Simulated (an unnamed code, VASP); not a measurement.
BaHgI4: VASP beside the unnamed code

```
Ba Hg I
1.0
     7.64452    0.00000    0.00000
     0.00000    4.39640    0.00000
    -0.02950    0.00000    7.95862
Ba Hg I
1 1 4
Direct
  0.50000 0.50000 0.00000
  0.00000 0.00000 0.00000
  0.32136 0.00000 0.23905
  0.15363 0.50000 0.76939
  0.84637 0.50000 0.23061
  0.67864 0.00000 0.76095
```

Change from the starting cell: species swapped into the ZrTiSe4 type (P2/m, No. 10).

Alike in both runs: task relaxation of cell and atoms; functional PBE; k mesh 2 × 3 × 2; occupations gaussian, width 0.15 eV; no spin polarisation.

|  | VASP | unnamed code |
| --- | --- | --- |
| version | VASP 6.6.1 | unnamed code |
| potentials or method | VASP PAW PBE potentials, release 64 (Ba_sv, Hg, I) | scalar-relativistic, plane waves, PAW |
| plane-wave cutoff (eV) | 600 | 420 |
| valence electrons in the cell | 50 | 98 |

The unnamed code gave:

| Item | Value |
| --- | --- |
| gap on the k mesh at the Fermi level, each at its own relaxed structure (eV) | 1.31 |
| relaxed volume (Å³/atom) | 51.80 |
| relaxed length of the cell vector where the two differ most in proportion (Å) | 7.976 |

Question: Estimate VASP's values.

Answer: gap on the k mesh at the Fermi level, each at its own relaxed structure (eV): 1.19; relaxed volume (Å³/atom): 50.82; relaxed length of the cell vector where the two differ most in proportion (Å): 7.713.

VASP's potentials hold 50 valence electrons a cell and the unnamed code's 98, so a difference there can come from the potentials and not from the codes.

The k mesh is coarse, so the values compare programs but aren't converged. Spin-orbit coupling is off throughout.

Run times:

|  | VASP | unnamed code |
| --- | --- | --- |
| wall time | not given | 52 s |
| run on | 1 core | 1 thread |
| processor | AMD EPYC 7R43 (Zen 3) | Arm Neoverse V1 |
| launch command | `mpirun -np 1 vasp_std > vasp.out` | `dft run input.yaml --threads 1 --pin off --max-ram 2560MiB --backend cpu --events-out ev --progress --plain --runs-dir out` |

Each run was timed once on a host shared with other jobs, which can slow it. The unnamed code's time covers its whole relaxation, of 5 steps. The unnamed code was a development build. These times show the scale of the cost.
